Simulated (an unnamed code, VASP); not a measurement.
## One calculation of C, two programs

```
C
1.0
     2.45617    0.00000    0.00000
    -1.22809    2.12711    0.00000
     0.00000    0.00000    8.52380
C
2
Cartesian
  0.0000 1.4181 0.0000
  1.2281 0.7090 0.0000
```

Alike in both runs: task relaxation of cell and atoms; functional PBEsol; dispersion D3(BJ); k mesh 15 × 15 × 4; no spin polarisation.

```csv
,VASP,unnamed code
version,VASP 6.6.1,unnamed code
potentials or method,"VASP PAW PBE potentials, release 64 (C), cutoff 600 eV","plane waves, PAW"
occupations,"fermi-dirac, width 0.1 eV",fermi-dirac
valence electrons in the cell,8,8
```

```csv
,VASP,unnamed code,unnamed code less VASP
relaxed volume (Å³/atom),9.22,9.23,+0.007
relaxed cell length with the largest relative difference (Å),3.524,3.529,+0.0051
```

VASP's potentials were made for PBE, not for PBEsol.

Noted on VASP's run: the volume moved by over 15 %.
